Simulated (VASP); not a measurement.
# Si5N (Amm2) in VASP: single point with PBE

Aim: the single point of Si5N with PBE.

Program: VASP 6.6.1. These are calculated values, not measurements. Logs are shortened: lines on timing, memory, paths and dates and some standing lists are left out, and cuts for length are marked.

**1. The cell of the first run**

The structure is orthorhombic, space group Amm2 (No. 38). Conventional cell: a = 3.853 Å, b = 6.424 Å, c = 7.317 Å, α = 90.00°, β = 90.00°, γ = 90.00°. Si (site symmetry m) has 7 Si at 2.37 to 2.70 Å and 2 N at 3.00 Å within 3.1 Å. Si (site symmetry m) has 1 N at 1.70 Å within 2.3 Å. Within 3.3 Å of Si (site symmetry mm2) lie 8 Si at 2.49 to 2.59 Å and 2 N at 3.18 Å. N (site symmetry mm2) has 2 Si at 1.70 Å within 2.3 Å.

The cell was generated, and may not be a known phase.

**2. Single point, PBE**

Input file INCAR:

```
SYSTEM = Si5N
ALGO = Normal
EDIFF = 1E-6
ENCUT = 600
GGA = PE
GGA_COMPAT = .FALSE.
ISIF = 2
ISMEAR = 0
LASPH = .TRUE.
LCHARG = .FALSE.
LREAL = .FALSE.
LWAVE = .FALSE.
NBANDS = 22
NELM = 120
PREC = Accurate
SIGMA = 0.2
```

Input file KPOINTS:

```
k-points
0
G
  3 4 4
  0 0 0
```

Input file POSCAR:

```
Si5N
1.0
    3.8533576011      0.0000000000      0.0000000000
    0.0000000000      3.2119674405      3.6586949568
    0.0000000000     -3.2119674405      3.6586949568
Si N
5 1
Direct
    0.0000000000      0.8775061146      0.5091559755
    0.0000000000      0.5091559755      0.8775061146
    0.5000000000      0.2053465597      0.6815353386
    0.5000000000      0.6815353386      0.2053465597
    0.0000000000      0.9960215340      0.9960215340
    0.5000000000      0.3425466275      0.3425466275
```

Potentials or basis: VASP PAW PBE potentials, release 64 (Si, N).

The run is started by

```console
cat potpaw_PBE.64/Si/POTCAR potpaw_PBE.64/N/POTCAR > POTCAR
mpirun -np 1 vasp_std > vasp.out
```

OUTCAR:

```text
SYSTEM = Si5N
   EDIFF = 1E-6
   ENCUT = 600
   GGA = PE
   ISIF = 2
   ISMEAR = 0
   LASPH = .TRUE.
   LREAL = .FALSE.
   NELM = 120
   PREC = Accurate

 ion  position               nearest neighbor table
   1  0.000  0.878  0.509-   2 2.37   5 2.49   5 2.51   4 2.68   4 2.68   3 2.70   3 2.70
   2  0.000  0.509  0.878-   1 2.37   5 2.49   5 2.51   3 2.68   3 2.68   4 2.70   4 2.70
   3  0.500  0.205  0.682-   6 1.70   5 2.59   5 2.59   2 2.68   2 2.68   1 2.70   1 2.70   4 3.06

   4  0.500  0.682  0.205-   6 1.70   5 2.59   5 2.59   1 2.68   1 2.68   2 2.70   2 2.70   3 3.06

   5  0.000  0.996  0.996-   2 2.49   1 2.49   1 2.51   2 2.51   3 2.59   4 2.59   3 2.59   4 2.59

   6  0.500  0.343  0.343-   3 1.70   4 1.70

  LATTYP: Found a base centered orthorhombic cell.
 ALAT       =     6.4239348810
 B/A-ratio  =     1.1390822057
 C/A-ratio  =     0.5998438142

  Lattice vectors:

 A1 = (   0.0000000000,   3.2119674405,  -3.6586949568)
 A2 = (   0.0000000000,   3.2119674405,   3.6586949568)
 A3 = (   3.8533576011,   0.0000000000,   0.0000000000)

Analysis of symmetry for initial positions (statically):
=====================================================================
 Subroutine PRICEL returns:
 Original cell was already a primitive cell.

 Routine SETGRP: Setting up the symmetry group for a
 base centered orthorhombic supercell.

 Subroutine GETGRP returns: Found  4 space group operations
 (whereof  4 operations were pure point group operations)
 out of a pool of  8 trial point group operations.

The static configuration has the point symmetry C_2v.

Analysis of symmetry for dynamics (positions and initial velocities):
=====================================================================
 Subroutine PRICEL returns:
 Original cell was already a primitive cell.

 Routine SETGRP: Setting up the symmetry group for a
 base centered orthorhombic supercell.

 Subroutine GETGRP returns: Found  4 space group operations
 (whereof  4 operations were pure point group operations)
 out of a pool of  8 trial point group operations.

The dynamic configuration has the point symmetry C_2v.

 Subroutine INISYM returns: Found  4 space group operations
 (whereof  4 operations are pure point group operations),
 and found     1 'primitive' translations

----------------------------------------------------------------------------------------

                                     Primitive cell

  volume of cell :      90.5663

  direct lattice vectors                    reciprocal lattice vectors
     3.853357601  0.000000000  0.000000000     0.259513937  0.000000000  0.000000000
     0.000000000  3.211967441  3.658694957     0.000000000  0.155667830  0.136660751
     0.000000000 -3.211967441  3.658694957     0.000000000 -0.155667830  0.136660751

  length of vectors
     3.853357601  4.868550465  4.868550465     0.259513937  0.207143993  0.207143993

  position of ions in fractional coordinates (direct lattice)
     0.000000000  0.877506115  0.509155976
     0.000000000  0.509155976  0.877506115
     0.500000000  0.205346560  0.681535339
     0.500000000  0.681535339  0.205346560
     0.000000000  0.996021534  0.996021534
     0.500000000  0.342546627  0.342546627

  ion indices of the primitive-cell ions
   primitive index   ion index
                 1           1
                 2           2
                 3           3
                 4           4
                 5           5
                 6           6

----------------------------------------------------------------------------------------

 KPOINTS: k-points

Automatic generation of k-mesh.
 Grid dimensions read from file:
 generate k-points for:    3    4    4

 Generating k-lattice:

  Cartesian coordinates                     Fractional coordinates (reciprocal lattice)
     0.086504646  0.000000000  0.000000000     0.333333333  0.000000000  0.000000000
     0.000000000  0.038916957  0.034165188     0.000000000  0.250000000  0.000000000
     0.000000000 -0.038916957  0.034165188     0.000000000  0.000000000  0.250000000

  Length of vectors
     0.086504646  0.051785998  0.051785998

  Shift w.r.t. Gamma in fractional coordinates (k-lattice)
     0.000000000  0.000000000  0.000000000

 Subroutine IBZKPT returns following result:
 ===========================================

 Found     14 irreducible k-points:

 Following reciprocal coordinates:
            Coordinates               Weight
  0.000000  0.000000  0.000000      1.000000
  0.333333  0.000000  0.000000      2.000000
  0.000000  0.250000  0.000000      4.000000
  0.333333  0.250000  0.000000      8.000000
  0.000000  0.500000  0.000000      2.000000
  0.333333  0.500000  0.000000      4.000000
  0.000000  0.250000  0.250000      2.000000
  0.333333  0.250000  0.250000      4.000000
  0.000000  0.500000  0.250000      4.000000
  0.333333  0.500000  0.250000      8.000000
  0.000000 -0.250000  0.250000      2.000000
  0.333333 -0.250000  0.250000      4.000000
  0.000000  0.500000  0.500000      1.000000
  0.333333  0.500000  0.500000      2.000000
   k-points           NKPTS =     14   k-points in BZ     NKDIM =     14   number of bands    NBANDS=     22
   number of dos      NEDOS =    301   number of ions     NIONS =      6
   total plane-waves  NPLWV =  51200
   dimension x,y,z NGX =    32 NGY =   40 NGZ =   40
   dimension x,y,z NGXF=    64 NGYF=   80 NGZF=   80
   ions per type =               5   1
   NGX,Y,Z   is equivalent  to a cutoff of  13.81, 13.66, 13.66 a.u.
   NGXF,Y,Z  is equivalent  to a cutoff of  27.61, 27.32, 27.32 a.u.
 SYSTEM =  Si5N
   PREC   = accura    normal or accurate (medium, high low for compatibility)
   ISTART =      0    job   : 0-new  1-cont  2-samecut
   ICHARG =      2    charge: 1-file 2-atom 10-const
   ISPIN  =      1    spin polarized calculation?
   LNONCOLLINEAR =      F non collinear calculations
   LSORBIT =      F    spin-orbit coupling
   LASPH  =      T    aspherical Exc in radial PAW
   ENCUT  =  600.0 eV  44.10 Ry    6.64 a.u.   7.70  9.72  9.72*2*pi/ulx,y,z
   NELM   =    120;   NELMIN=  2; NELMDL= -5     # of ELM steps
   EDIFF  = 0.1E-05   stopping-criterion for ELM
   LREAL  =      F    real-space projection
[... 7 lines left out ...]
   TEBEG  =    0.0;   TEEND  =   0.0 temperature during run
   PSTRESS=    0.0 pullay stress
   NELECT =      25.0000    total number of electrons
   NUPDOWN=      -1.0000    fix difference up-down
   EMIN   =  10.00;   EMAX   =-10.00  energy-range for DOS
   EFERMI =   0.00;   METHOD = LEGACY
   ISMEAR =     0;   SIGMA  =   0.20  broadening in eV -4-tet -1-fermi 0-gaus
   EFERMI_NEDOS =   21; number of points for ismear=-14 and -15
   IALGO  =     38    algorithm
   IMIX   =      4    mixing-type and parameters
     AMIX     =   0.40;   BMIX     =  1.00
     AMIX_MAG =   1.60;   BMIX_MAG =  1.00
  volume/ion in A,a.u.               =      15.09       101.86
  Fermi-wavevector in a.u.,A,eV,Ry     =   1.065940  2.014334 15.459312  1.136227
  Thomas-Fermi vector in A             =   2.201508
   LORBIT       =      0    0 simple, 1 ext, 2 COOP (PROOUT), +10 PAW based schemes
   GGA     = PE    functional components
   LHFCALC =     F    Hartree Fock is set to
   AEXX    =    0.0000 exact exchange contribution
   IVDW    =     0    specifies the selected vdW correction
   LEPSILON=     F    determine dielectric tensor
   LRPA    =     F    only Hartree local field effects (RPA)
 non-spin polarized calculation
 Gauss-broadening in eV      SIGMA  =   0.20
  energy-cutoff  :      600.00
  volume of cell :       90.57
 maximum number of plane-waves:      3053
 NGX is ok and might be reduce to    32

 number of electron      25.0000001 magnetization

 Free energy of the ion-electron system (eV)
  ---------------------------------------------------
  ext. energy  EPLUGINS =         0.00000000
  ---------------------------------------------------
  free energy    TOTEN  =       -32.65729041 eV

  energy without entropy =      -32.62157361  energy(sigma->0) =      -32.63943201

 E-fermi :   7.6062     XC(G=0): -10.5194

 val. band max:        7.4710893645   @ k =   0.0000   0.2500   0.0000
 cond. band min:       7.6260984839   @ k =   0.0000   0.5000   0.0000
 fundamental gap:      0.1550091194
 Fermi energy:         7.6061887458

 k-point     1 :       0.0000    0.0000    0.0000
  band No.  band energies     occupation
      1      -8.1878      2.00000
      2      -4.3537      2.00000
      3      -1.4564      2.00000
      4       0.1183      2.00000
      5       1.2440      2.00000
      6       3.0060      2.00000
[... 14 lines left out ...]
     21      13.4909      0.00000
     22      14.0733      0.00000

 k-point     2 :       0.3333    0.0000    0.0000
  band No.  band energies     occupation
      1      -7.9159      2.00000
      2      -4.0581      2.00000
      3      -0.7534      2.00000
      4       0.0572      2.00000
      5       0.9700      2.00000
      6       2.0018      2.00000
[... 14 lines left out ...]
     21      14.9777      0.00000
     22      15.4571      0.00000

 k-point     3 :       0.0000    0.2500    0.0000
  band No.  band energies     occupation
      1      -8.0773      2.00000
      2      -4.5156      2.00000
      3      -1.7349      2.00000
      4      -0.0080      2.00000
      5       1.4950      2.00000
      6       2.4034      2.00000
[... 14 lines left out ...]
     21      13.3059      0.00000
     22      14.1546      0.00000
[... 226 lines left out ...]
 k-point    13 :       0.0000    0.5000    0.5000
  band No.  band energies     occupation
      1      -7.8441      2.00000
      2      -3.3930      2.00000
      3      -3.1890      2.00000
      4      -2.5844      2.00000
      5       2.4293      2.00000
      6       3.7730      2.00000
[... 14 lines left out ...]
     21      14.1719      0.00000
     22      15.1714      0.00000

 k-point    14 :       0.3333    0.5000    0.5000
  band No.  band energies     occupation
      1      -7.7141      2.00000
      2      -2.5705      2.00000
      3      -2.2229      2.00000
      4      -1.8129      2.00000
      5       0.5357      2.00000
      6       1.0865      2.00000
[... 14 lines left out ...]
     21      13.9819      0.00000
     22      14.3233      0.00000

------------------------ aborting loop because EDIFF is reached ----------------------------------------

  FORCE on cell =-STRESS in cart. coord.  units (eV):
  Direction    XX          YY          ZZ          XY          YZ          ZX
  --------------------------------------------------------------------------------------
  -------------------------------------------------------------------------------------
  Total       -0.1280220     -0.1050018     -0.1650864      0.0000000      0.0000000      0.0000000
  in kB       -2.2647938     -1.8575514     -2.9204876      0.0000000      0.0000000      0.0000000
  external PRESSURE =      -2.3476109 kB  Pullay stress =       0.0000000 kB

 VOLUME and BASIS-vectors are now :
 -----------------------------------------------------------------------------
  energy-cutoff  :      600.00
  volume of cell :       90.57
      direct lattice vectors                 reciprocal lattice vectors
     3.853357601  0.000000000  0.000000000     0.259513937  0.000000000  0.000000000
     0.000000000  3.211967441  3.658694957     0.000000000  0.155667830  0.136660751
     0.000000000 -3.211967441  3.658694957     0.000000000 -0.155667830  0.136660751

 POSITION                                       TOTAL-FORCE (eV/Angst)
 -----------------------------------------------------------------------------------
      0.00000      1.18313      5.07337         0.000000     -0.008098     -0.004423
      0.00000     -1.18313      5.07337         0.000000      0.008098     -0.004423
      1.92668     -1.52950      3.24483         0.000000      0.004273     -0.040389
      1.92668      1.52950      3.24483         0.000000     -0.004273     -0.040389
      0.00000      0.00000      7.28828         0.000000      0.000000      0.024491
      1.92668      0.00000      2.50655         0.000000      0.000000      0.065133
 -----------------------------------------------------------------------------------
    total drift:                                0.000000     -0.000000     -0.000509

  FREE ENERGIE OF THE ION-ELECTRON SYSTEM (eV)
  ---------------------------------------------------
  free  energy   TOTEN  =       -32.6572904079 eV

  energy  without entropy=      -32.6215736108  energy(sigma->0) =      -32.63943201
```

Wall time 26 s (1 thread of Intel Xeon 8481C, shared host); peak memory 0.22 GiB.

Results:

```
Free energy            : -32.6573 eV
Pressure               : -0.2 GPa
Largest force          : 0.065 eV/Å
Band gap on the k mesh : zero (an odd number of electrons rules out a gap without spin polarisation)
```

Forces on the atoms (eV/Å):
```
Si   0.000 -0.008 -0.004
Si   0.000  0.008 -0.004
Si   0.000  0.004 -0.040
Si   0.000 -0.004 -0.040
Si   0.000  0.000  0.024
N    0.000  0.000  0.065
```

Caveat: the k points lie up to 0.54 Å⁻¹ apart, too coarse for converged energies and pressures of a metal; an odd number of electrons without spin polarisation forces a metal; a magnetic or distorted state may lie lower.

The gap in the log of VASP goes by the Fermi energy; the results here count the filled bands.